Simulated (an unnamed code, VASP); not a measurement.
## One calculation of InAs, two programs

```
CELL_PARAMETERS angstrom
0.00000 3.09323 3.09323
3.09323 0.00000 3.09323
3.09323 3.09323 0.00000
ATOMIC_POSITIONS crystal
In 0.00000 0.00000 0.00000
As 0.25000 0.25000 0.25000
```

Alike in both runs: functional PBE; k mesh 12 × 12 × 12; occupations gaussian, width 0.1 eV; no spin polarisation.

The unnamed code relaxed the structure, and its values are those at the end. VASP's run is a single point on that final structure, the one shown.

|  | VASP | unnamed code |
| --- | --- | --- |
| version | VASP 6.6.1 | unnamed code |
| potentials or method | VASP PAW PBE potentials, release 64 (In_d, As) | scalar-relativistic, plane waves, PAW |
| plane-wave cutoff (eV) | 500 | 420 |
| valence electrons in the cell | 18 | 28 |

```csv
,VASP,unnamed code,unnamed code less VASP
gap on the k mesh at the Fermi level (eV),none,none,-
pressure (GPa),0.0,0.0,-0.04
```

A gap of «none» marks a metal or a gap that the smearing closes. With one functional, cell and mesh, what is left measures potentials, basis and numerics. VASP's potentials hold 18 valence electrons a cell and the unnamed code's 28, so a difference there can come from the potentials and not from the codes.

Run times:

|  | unnamed code | VASP |
| --- | --- | --- |
| wall time | 16 s | not given |
| run on | 4 threads | 1 core |
| processor | Intel Xeon Platinum 8259CL (Skylake/Cascade Lake) | Intel Xeon 8259CL |
| launch command | `dft run input.yaml --threads 4 --pin off --max-ram 10240MiB --backend cpu --events-out ev --progress --plain --runs-dir out` | `mpirun -np 1 vasp_std > vasp.out` |

Each run was timed once on a shared host, so it is rough. The unnamed code's time covers its whole relaxation, of 5 steps. The unnamed code was a development build. These times show the scale of the cost.
